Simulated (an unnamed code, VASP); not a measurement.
**Two plane-wave programs on Al6W**

```
Al W
1.0
     7.45364    0.00000    0.00000
    -3.72682    6.45504    0.00000
     0.00000    0.00000    4.60743
Al W
12 2
Direct
  0.39278 0.48996 0.75000
  0.24766 0.07787 0.75000
  0.16980 0.24766 0.25000
  0.92213 0.16980 0.75000
  0.75234 0.92213 0.25000
  0.07787 0.83020 0.25000
  0.09717 0.60722 0.75000
  0.83020 0.75234 0.75000
  0.48996 0.09717 0.25000
  0.60722 0.51004 0.25000
  0.51004 0.90283 0.75000
  0.90283 0.39278 0.25000
  0.33333 0.66667 0.25000
  0.66667 0.33333 0.75000
```

Alike in both runs: functional PBE; k mesh 6 × 6 × 8; occupations gaussian, width 0.1 eV; no spin polarisation.

The unnamed code relaxed the structure, and its values are those at the end. VASP's run is a single point on that final structure, the one shown.

```csv
,VASP,unnamed code
version,VASP 6.6.1,unnamed code
potentials or method,"VASP PAW PBE potentials, release 64 (Al, W_sv)","scalar-relativistic, plane waves, PAW"
plane-wave cutoff (eV),500,420
valence electrons in the cell,64,64
```

```tsv
	VASP	unnamed code	unnamed code less VASP
gap on the k mesh at the Fermi level (eV)	none	none	-
pressure (GPa)	0.0	0.0	+0.02
```

A gap of «none» marks a metal or a gap that the smearing closes.

Spin-orbit coupling is off throughout.

Cost of the runs:

|  | unnamed code | VASP |
| --- | --- | --- |
| wall time | 72 s | not given |
| run on | 1 thread | 1 core |
| processor | Intel Xeon 6975P-C (Granite Rapids) | virtual AMD Turin |
| launch command | `dft run input.yaml --threads 1 --pin off --max-ram 2560MiB --backend cpu --events-out ev --progress --plain --runs-dir out` | `mpirun -np 1 vasp_std > vasp.out` |

Each run was timed once on a host shared with other jobs, which can slow it. The unnamed code's time covers its whole relaxation, of 6 steps. The unnamed code was a development build. These times show the scale of the cost.
